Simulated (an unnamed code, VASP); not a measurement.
# Mg3Si2N in VASP and in the unnamed code

```
Mg Si N
1.0
     3.38661    0.00000    0.00000
     0.00000    3.38661    0.00000
     0.00000    0.00000    7.42219
Mg Si N
3 2 1
Direct
  0.50000 0.50000 0.00000
  0.00000 0.50000 0.38200
  0.50000 0.00000 0.61800
  0.00000 0.50000 0.73400
  0.50000 0.00000 0.26600
  0.00000 0.00000 0.00000
```

Change from the starting cell: species swapped into the Hf2CuSb3 type (P-4m2, No. 115).

Alike in both runs: task relaxation of cell and atoms; functional PBE; k mesh 6 × 6 × 4; occupations gaussian, width 0.1 eV; no spin polarisation.

|  | VASP | unnamed code |
| --- | --- | --- |
| version | VASP 6.6.1 | unnamed code |
| potentials or method | VASP PAW PBE potentials, release 64 (Mg, Si, N) | scalar-relativistic, plane waves, PAW |
| plane-wave cutoff (eV) | 600 | 420 |
| valence electrons in the cell | 19 | 43 |

|  | VASP | unnamed code | unnamed code less VASP |
| --- | --- | --- | --- |
| gap on the k mesh at the Fermi level, each at its own relaxed structure (eV) | none | none | - |
| relaxed volume (Å³/atom) | 16.20 | 16.47 | +0.273 |
| relaxed length of the cell vector where the two differ most in proportion (Å) | 10.540 | 10.728 | +0.1881 |

A gap of «none» marks a metal or a gap that the smearing closes. VASP's potentials hold 19 valence electrons a cell and the unnamed code's 43, so a difference there can come from the potentials and not from the codes.

How long it took:

|  | VASP | unnamed code |
| --- | --- | --- |
| wall time | not given | 157 s |
| run on | 1 core | 1 thread |
| processor | Intel Xeon Platinum 8375C (Ice Lake) | Intel Xeon at 2.5 GHz (Skylake/Cascade Lake) |
| launch command | `mpirun -np 1 vasp_std > vasp.out` | `dft run input.yaml --threads 1 --pin off --max-ram 2560MiB --backend cpu --events-out ev --progress --plain --runs-dir out` |

Each run was timed once on a shared host, so it is rough. The unnamed code's time covers its whole relaxation, of 14 steps. The unnamed code was a development build.
